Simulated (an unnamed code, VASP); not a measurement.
## RbCd in VASP and in the unnamed code

```
Rb Cd
1.0
     4.21838    0.00000    0.00000
     0.00000    4.21838    0.00000
     0.00000    0.00000    4.21838
Rb Cd
1 1
Direct
  0.00000 0.00000 0.00000
  0.50000 0.50000 0.50000
```

Alike in both runs: task single point; functional HSE06; k mesh 4 × 4 × 4; no spin polarisation.

```csv
,VASP,unnamed code
version,VASP 6.6.1,unnamed code
potentials or method,"VASP PAW PBE potentials, release 64 (Rb_sv, Cd)",PAW plane waves
plane-wave cutoff (eV),400,500
occupations,"fermi-dirac, width 0.1 eV",fermi-dirac
valence electrons in the cell,21,29
```

```csv
,VASP,unnamed code,unnamed code less VASP
gap on the k mesh at the Fermi level (eV),none,none,-
pressure (GPa),2.1,2.4,+0.29
```

A gap of «none» marks a metal or a gap that the smearing closes. VASP's potentials hold 21 valence electrons a cell and the unnamed code's 29, so a difference there can come from the potentials and not from the codes. The unnamed code's warnings: filled band counts differ across k points, stress exchange threshold loose, stress scf threshold loose.

The k mesh is coarse, so the values compare programs but aren't converged.

Cost of the runs:

|  | VASP | unnamed code |
| --- | --- | --- |
| wall time | not given | 26 s |
| run on | 1 core | 1 thread |
| processor | Intel Xeon (Emerald Rapids) | Intel Xeon Platinum 8488C (Sapphire Rapids) |
| launch command | `mpirun -np 1 vasp_std > vasp.out` | `dft run input.yaml --threads 1 --pin off --max-ram 2560MiB --backend cpu --events-out ev --progress --plain --runs-dir out` |

Each time is that of a single run on a host shared with other jobs, which can slow it. A time includes anything else that the run computed. The unnamed code was a development build. These times show the scale of the cost.
